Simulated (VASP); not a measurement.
# LiCa (Pm-3m) in VASP: a series of runs, part 2 of 2

VASP 6.6.1. The steps go on from the part before.

## 6. Single point, PBE

This run uses another cell than the first one, of 31.40 Å³/atom.

Contents of INCAR:

```
ALGO     = Normal         # electronic algorithm
EDIFF    = 1E-6           # SCF threshold, eV
ENCUT    = 520            # plane-wave cutoff, eV
GGA      = PE             # functional
ISIF     = 2              # what is computed and relaxed
ISMEAR   = 0              # smearing method
LASPH    = True           # aspherical terms in the spheres
LCHARG   = True           # write CHGCAR
LELF     = True           # ELF
LREAL    = False          # projectors in reciprocal space
LVHAR    = True         
LWAVE    = False          # write WAVECAR
NBANDS   = 14             # bands
NELM     = 60             # most SCF steps
PREC     = Accurate       # precision mode
SIGMA    = 0.1            # smearing width, eV
```

Contents of KPOINTS:

```
k-points
0
Gamma
  14 14 14
```

Contents of POSCAR:

```
LiCa
1.0
    3.9748306757      0.0000000000      0.0000000000
    0.0000000000      3.9748306757      0.0000000000
    0.0000000000      0.0000000000      3.9748306757
Li Ca
1 1
Direct
    0.0000000000      0.0000000000      0.0000000000
    0.5000000000      0.5000000000      0.5000000000
```

Potentials or basis: VASP PAW PBE potentials, release 64 (Li_sv, Ca_sv).

The run is started by

```sh
> cat potpaw_PBE.64/Li_sv/POTCAR potpaw_PBE.64/Ca_sv/POTCAR > POTCAR
> mpirun -np 1 vasp_std > vasp.out
```

OUTCAR:

```text
EDIFF = 1E-6
   ENCUT = 520
   GGA = PE
   ISIF = 2
   ISMEAR = 0
   LASPH = True
   LREAL = False
   NELM = 60
   PREC = Accurate

 ion  position               nearest neighbor table
   1  0.000  0.000  0.000-
   2  0.500  0.500  0.500-

  LATTYP: Found a simple cubic cell.
 ALAT       =     3.9748306757

  Lattice vectors:

 A1 = (   3.9748306757,   0.0000000000,   0.0000000000)
 A2 = (   0.0000000000,   3.9748306757,   0.0000000000)
 A3 = (   0.0000000000,   0.0000000000,   3.9748306757)

Analysis of symmetry for initial positions (statically):
=====================================================================
 Subroutine PRICEL returns:
 Original cell was already a primitive cell.

 Routine SETGRP: Setting up the symmetry group for a
 simple cubic supercell.

 Subroutine GETGRP returns: Found 48 space group operations
 (whereof 48 operations were pure point group operations)
 out of a pool of 48 trial point group operations.

The static configuration has the point symmetry O_h .

Analysis of symmetry for dynamics (positions and initial velocities):
=====================================================================
 Subroutine PRICEL returns:
 Original cell was already a primitive cell.

 Routine SETGRP: Setting up the symmetry group for a
 simple cubic supercell.

 Subroutine GETGRP returns: Found 48 space group operations
 (whereof 48 operations were pure point group operations)
 out of a pool of 48 trial point group operations.

The dynamic configuration has the point symmetry O_h .

 Subroutine INISYM returns: Found 48 space group operations
 (whereof 48 operations are pure point group operations),
 and found     1 'primitive' translations

----------------------------------------------------------------------------------------
[... 114 lines left out ...]
  volume/ion in A,a.u.               =      31.40       211.90
  Fermi-wavevector in a.u.,A,eV,Ry     =   0.968435  1.830078 12.760456  0.937867
  Thomas-Fermi vector in A             =   2.098405
   LORBIT       =      0    0 simple, 1 ext, 2 COOP (PROOUT), +10 PAW based schemes
   GGA     = PE    functional components
   LHFCALC =     F    Hartree Fock is set to
   AEXX    =    0.0000 exact exchange contribution
   IVDW    =     0    specifies the selected vdW correction
   LEPSILON=     F    determine dielectric tensor
   LRPA    =     F    only Hartree local field effects (RPA)
 non-spin polarized calculation
 Gauss-broadening in eV      SIGMA  =   0.10
  energy-cutoff  :      520.00
  volume of cell :       62.80
 maximum number of plane-waves:      1743
 NGX is ok and might be reduce to    30

 number of electron      12.9999984 magnetization

 Free energy of the ion-electron system (eV)
  ---------------------------------------------------
  ext. energy  EPLUGINS =         0.00000000
  ---------------------------------------------------
  free energy    TOTEN  =        -3.81802569 eV

  energy without entropy =       -3.80983730  energy(sigma->0) =       -3.81393150

 E-fermi :   1.5098     XC(G=0):  -7.4988

 val. band max:        1.4963409191   @ k =   0.5000   0.5000   0.3571
 cond. band min:       1.5340708175   @ k =   0.5000   0.4286   0.2857
 fundamental gap:      0.0377298984
 Fermi energy:         1.5098269285

 k-point     1 :       0.0000    0.0000    0.0000
  band No.  band energies     occupation
      1     -45.0038      2.00000
      2     -40.5289      2.00000
      3     -21.4850      2.00000
      4     -21.4850      2.00000
      5     -21.4850      2.00000
      6      -2.3557      2.00000
      7       2.6000      0.00000
      8       2.6000      0.00000
      9       5.0719      0.00000
     10       5.0719      0.00000
     11       5.0719      0.00000
     12       5.8786      0.00000
     13       5.8786      0.00000
     14       5.8786      0.00000
[... 377 lines left out ...]
      1     -45.0034      2.00000
      2     -40.5246      2.00000
      3     -21.5330      2.00000
      4     -21.5045      2.00000
      5     -21.4786      2.00000
      6      -0.7853      2.00000
      7       1.3474      1.97838
      8       2.6839      0.00000
      9       3.5157      0.00000
     10       4.0898      0.00000
     11       4.7464      0.00000
     12       5.6209      0.00000
     13       6.9645      0.00000
     14       8.5345      0.00000

 [... further k-points ...]
[... 5 lines left out ...]
  --------------------------------------------------------------------------------------
  -------------------------------------------------------------------------------------
  Total       -0.0061372     -0.0061372     -0.0061372     -0.0000000     -0.0000000      0.0000000
  in kB       -0.1565747     -0.1565747     -0.1565747     -0.0000000     -0.0000000      0.0000000
  external PRESSURE =      -0.1565747 kB  Pullay stress =       0.0000000 kB

 VOLUME and BASIS-vectors are now :
 -----------------------------------------------------------------------------
  energy-cutoff  :      520.00
  volume of cell :       62.80
      direct lattice vectors                 reciprocal lattice vectors
     3.974830676  0.000000000  0.000000000     0.251583044  0.000000000  0.000000000
     0.000000000  3.974830676  0.000000000     0.000000000  0.251583044  0.000000000
     0.000000000  0.000000000  3.974830676     0.000000000  0.000000000  0.251583044

 POSITION                                       TOTAL-FORCE (eV/Angst)
 -----------------------------------------------------------------------------------
      0.00000      0.00000      0.00000         0.000000      0.000000      0.000000
      1.98742      1.98742      1.98742         0.000000      0.000000      0.000000
 -----------------------------------------------------------------------------------
    total drift:                                0.000000      0.000000      0.000000

  FREE ENERGIE OF THE ION-ELECTRON SYSTEM (eV)
  ---------------------------------------------------
  free  energy   TOTEN  =        -3.8180256896 eV

  energy  without entropy=       -3.8098373009  energy(sigma->0) =       -3.81393150
```

Run time: 27 s. Hardware: 1 thread of Intel Xeon 8481C, shared host; peak memory 0.24 GiB.

Results:

- Free energy: -3.8180 eV
- Band gap on the k mesh: zero (an odd number of electrons rules out a gap without spin polarisation)

Caveat: the cutoff is under 1.25 times the usual one of these potentials, so pressure, stress and relaxed cells hold a basis-set (Pulay) error.

## 7. Overview

| task | cell | k mesh | cutoff (eV) | gap on the mesh (eV) | pressure (GPa) | relaxed volume (Å³/atom) |
| --- | --- | --- | --- | --- | --- | --- |
| relaxation of cell and atoms | relaxed from a = 3.955 Å, 2 atoms | 14 × 14 × 14 | 600 | none | 0.0 | 31.40 |
| single point | a = 3.460 Å, 2 atoms | 6 × 6 × 6 | 520 | none | - | - |
| single point | a = 3.955 Å, 2 atoms | 6 × 6 × 6 | 520 | none | - | - |
| relaxation of cell and atoms | relaxed from a = 3.460 Å, 2 atoms | 6 × 6 × 6 | 600 | none | 0.0 | 30.66 |
| single point | a = 3.975 Å, 2 atoms | 14 × 14 × 14 | 520 | none | - | - |

Alike in all rows: level PBE; potentials or basis VASP PAW PBE potentials, release 64 (Li_sv, Ca_sv); no spin polarisation; smearing gaussian 0.1 eV.

Caveats: the cutoff is under 1.25 times the usual one of these potentials, so pressure, stress and relaxed cells hold a basis-set (Pulay) error; the volume moved by over 15 % at a fixed basis, so the end points are rough (at least some runs).

Absolute energies hang on the potentials; compare differences alone.

The gap in the log of VASP goes by the Fermi energy; the results here count the filled bands.